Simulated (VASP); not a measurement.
A run of VASP 6.6.1 is set up as follows.

File INCAR:

```
SYSTEM = B3Te
PREC = Accurate
ENCUT = 500
EDIFF = 1E-6
ISMEAR = 0
SIGMA = 0.1
LREAL = .False.
LASPH = .True.
NELM = 120
ALGO = Normal
ISIF = 2
LWAVE = .False.
LCHARG = .False.
GGA = PE
NBANDS = 16
GGA_COMPAT = .False.
```

File KPOINTS:

```
regular mesh
0
Gamma
  4 4 4
  0 0 0
```

The input POSCAR:

```
B3Te
1.0
    4.5371048134      0.0000000000      0.0000000000
    0.0000000000      4.5371048134      0.0000000000
    0.0000000000      0.0000000000      4.5371048134
B Te
3 1
Direct
    0.5000000000      0.0000000000      0.0000000000
    0.0000000000      0.5000000000      0.0000000000
    0.0000000000      0.0000000000      0.5000000000
    0.0000000000      0.0000000000      0.0000000000
```

Potentials or basis: VASP PAW PBE potentials, release 64 (B, Te).

The run is started by

```bash
$ cat potpaw_PBE.64/B/POTCAR potpaw_PBE.64/Te/POTCAR > POTCAR
$ mpirun -np 1 vasp_std > vasp.out
```

**Question.** Predict the band gap on the k mesh.

**Answer.** Zero (an odd number of electrons rules out a gap without spin polarisation).

**Question.** Predict the pressure.

**Answer.** 0.2 GPa.

Caveat: spin-orbit coupling is left out, which moves the levels of the heavy elements; an odd number of electrons without spin polarisation forces a metal; a magnetic or distorted state may lie lower.

The PBE single point behind this (4 atoms in its input) needed 15 s on one MPI rank of Intel Xeon 8481C. The host was shared with other jobs.
